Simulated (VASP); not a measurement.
Wanted: the native input for a VASP 6.6.1 run.

* Task: single point
* Functional: PBEsol
* Potentials or basis: VASP PAW PBE potentials, release 64 (Hg, F)
* Cutoff: 520 eV
* k mesh: 12 × 12 × 12
* Occupations: gaussian, width 0.1 eV
* Spin: collinear spin
* Starting moments: [0.0, -0.24, -0.24, -0.57] μB
* Dipole correction: no
* Further INCAR settings: ALGO = Normal; EDIFF = 1e-07; NBANDS = 28

The structure of HgF3 lies in POSCAR:

```
HgF3
1.0
    0.0000000000      3.0001164689      3.0001164689
    3.0001164689      0.0000000000      3.0001164689
    3.0001164689      3.0001164689      0.0000000000
Hg F
1 3
Direct
    0.0000000000      0.0000000000      0.0000000000
    0.2500000000      0.2500000000      0.2500000000
    0.7500000000      0.7500000000      0.7500000000
    0.5000000000      0.5000000000      0.5000000000
```

This cell differs from its parent crystal: strained.

One way to write it, as run:

INCAR

```
  PREC = Accurate
  ENCUT = 520
  EDIFF = 1E-7
  ISMEAR = 0
  SIGMA = 0.1
  LREAL = F
  LASPH = T
  NELM = 150
  ALGO = Normal
  ISIF = 2
  LWAVE = F
  LCHARG = F
  ISPIN = 2
  MAGMOM = 0 -0.24 -0.24 -0.57
  LORBIT = 11
  GGA = PS
  NBANDS = 28
```

KPOINTS

```
regular mesh
0
Gamma
  12 12 12
```

Potentials or basis: VASP PAW PBE potentials, release 64 (Hg, F).

Launch:

```sh
$ cat potpaw_PBE.64/Hg/POTCAR potpaw_PBE.64/F/POTCAR > POTCAR
$ mpirun -np 1 vasp_std > vasp.out
```

Results of the run:

The pressure is -12.2 GPa. The band gap on the k mesh is zero (filled and empty bands overlap). The net moment is 1.00 μB per cell and the site moments are Hg +0.02; F +0.20, +0.52 (each value once) μB. The valence electrons inside the program's atomic spheres are Hg 9.98; F 5.93, 5.87 (each value once).

Caveat: the cell differs from its parent crystal (strained); the cell stands under tension; the PAW data sets were made with another functional, which shifts forces and pressure a little; spin-orbit coupling is left out, which moves the levels of the heavy elements.

Run time: 3.1 min on 1 thread of Intel(R) Xeon(R) Platinum 8259CL CPU @ 2.50GHz (Skylake/Cascade Lake), with other jobs on the host, peak memory 0.31 GiB.
